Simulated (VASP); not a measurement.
A run of VASP 6.6.1 is set up as follows.

Contents of INCAR:

```
SYSTEM = Ga2PtS4
PREC = Accurate
ENCUT = 500
EDIFF = 1E-6
ISMEAR = 0
SIGMA = 0.15
LREAL = .FALSE.
LASPH = .TRUE.
NELM = 120
ALGO = Normal
ISIF = 2
LWAVE = .FALSE.
LCHARG = .TRUE.
GGA = PE
LELF = .TRUE.
LVHAR = .TRUE.
NBANDS = 39
GGA_COMPAT = .FALSE.
```

The input KPOINTS:

```
regular mesh
0
G
  3 3 3
  0 0 0
```

File POSCAR:

```
Ga2PtS4
1.0
   -3.0031925399      3.0031925399      4.2393176884
    3.0031925399     -3.0031925399      4.2393176884
    3.0031925399      3.0031925399     -4.2393176884
Ga Pt S
2 1 4
Direct
    0.2158691583      0.2158691583      0.0000000000
    0.7841308417      0.7841308417      0.0000000000
    0.5000000000      0.5000000000      0.0000000000
    0.0000000000      0.3171502183      0.3171502183
    0.0000000000      0.6828497817      0.6828497817
    0.3171502183      0.0000000000      0.3171502183
    0.6828497817      0.0000000000      0.6828497817
```

Potentials or basis: VASP PAW PBE potentials, release 64 (Ga_d, Pt, S).

Run with:

```bash
$ cat potpaw_PBE.64/Ga_d/POTCAR potpaw_PBE.64/Pt/POTCAR potpaw_PBE.64/S/POTCAR > POTCAR
$ mpirun -np 1 vasp_std > vasp.out
```

**Question.** Predict the largest force.

**Answer.** 0.065 eV/Å.

**Question.** Predict the pressure.

**Answer.** 0.1 GPa.

**Question.** What does it give for the band gap on the k mesh?

**Answer.** 0.33 eV.

Stress tensor (GPa, compression positive):
```
0.04 0.00 0.00
0.00 0.04 0.00
0.00 0.00 0.12
```

Caveat: the k points lie up to 0.43 Å⁻¹ apart; spin-orbit coupling is left out, which moves the levels of the heavy elements. A k mesh can miss the band edges.

Time and hardware: the PBE single point behind this (7 atoms in its input) took 49 s (wall time) on one MPI rank of Intel Xeon 8481C. The host was shared, so the time is rough.
